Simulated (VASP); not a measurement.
Input of a VASP 6.6.1 run:

Contents of INCAR:

```
SYSTEM = HC20
ALGO     = Normal         ! electronic algorithm
DIPOL    = 0.5 0.5 0.327
EDIFF    = 1E-6           ! SCF threshold, eV
ENCUT    = 520            ! plane-wave cutoff, eV
GGA      = PE             ! functional
IDIPOL   = 3            
ISIF     = 2              ! what is computed and relaxed
ISMEAR   = 0              ! smearing method
ISPIN    = 2              ! spin polarisation
KPAR     = 4            
LASPH    = .True.         ! aspherical terms in the spheres
LCHARG   = .True.         ! write CHGCAR
LDIPOL   = .True.       
LORBIT   = 11             ! projections on sites
LREAL    = Auto         
LVACPOTAV= .True.       
LVHAR    = .True.       
LWAVE    = .False.        ! write WAVECAR
MAGMOM   = 0 0 0 0 0 0 0 0 0 0 0 0 0 0 0 0 0 0 0 0 1 ! initial moments
NBANDS   = 60             ! bands
NELM     = 150            ! most SCF steps
PREC     = Accurate       ! precision mode
SIGMA    = 0.05           ! smearing width, eV
```

KPOINTS

```
k-points
0
Gamma
  5 8 1
  0 0 0
```

POSCAR

```
HC20
1.0
    5.0509324483      0.0000000000      0.0000000000
    0.0000000000      3.5715485855      0.0000000000
    0.0000000000      0.0000000000     20.3790412154
C H
20 1
Direct
    0.2500000000      0.0000000000      0.1962800878
    0.7500000000      0.0000000000      0.1962800878
    0.0000000000      0.2500000000      0.1962800878
    0.5000000000      0.2500000000      0.1962800878
    0.0000000000      0.5000000000      0.2582424294
    0.5000000000      0.5000000000      0.2582424294
    0.2500000000      0.7500000000      0.2582424294
    0.7500000000      0.7500000000      0.2582424294
    0.2500000000      0.0024640218      0.3199149169
    0.7500000000      0.0024640218      0.3199149169
    0.0000000000      0.2475359782      0.3199149169
    0.5000000000      0.2475359782      0.3199149169
    0.0000000000      0.5097084369      0.3835991966
    0.5000000000      0.5097084369      0.3835991966
    0.2500000000      0.7402915631      0.3835991966
    0.7500000000      0.7402915631      0.3835991966
    0.2500000000      0.0294931925      0.4356947474
    0.7500000000      0.0294931925      0.4356947474
    0.0000000000      0.2205068075      0.4356947474
    0.5000000000      0.2205068075      0.4356947474
    0.3750000000      0.2794931925      0.4865258630
```

Potentials or basis: VASP PAW PBE potentials, release 64 (C, H).

Run with:

```sh
$ cat potpaw_PBE.64/C/POTCAR potpaw_PBE.64/H/POTCAR > POTCAR
$ mpirun -np 4 vasp_std > vasp.out
```

Predict the largest force.

4.509 eV/Å.

Estimate the net moment.

0.75 μB per cell.

Predict the site moments.

C -0.33, +0.35, -0.04, +0.04, -0.01, -0.00, +0.01, +0.02, +0.19, +0.21, -0.10 (each value once); H +0.01 μB.

Forces in eV/Å, atoms in the order of the input:
```
C    0.058  3.975  1.017
C   -0.023  3.968  0.997
C   -0.018 -3.998  0.957
C   -0.022 -4.063  0.998
C   -0.011  0.933 -0.995
C    0.005  0.904 -0.992
C    0.004 -0.962 -1.112
C    0.001 -0.934 -1.090
C    0.027 -0.018  0.136
C    0.005 -0.079 -0.066
C   -0.040  0.021  0.086
C    0.010  0.476  0.066
C   -0.012  0.130 -0.292
C    0.002 -0.640 -1.720
C   -0.397 -0.067 -0.362
C    0.019  0.396 -0.199
C   -2.106 -2.312 -1.877
C    1.356 -0.976  0.258
C   -0.175 -0.315  0.585
C   -1.517  2.268  3.590
H    2.834  1.291  0.014
```

Timing: the PBE single point behind this (21 atoms in its input) needed 21 min of wall time on 4 MPI ranks of virtual AMD Turin. The host was shared with other jobs, which can slow a run.
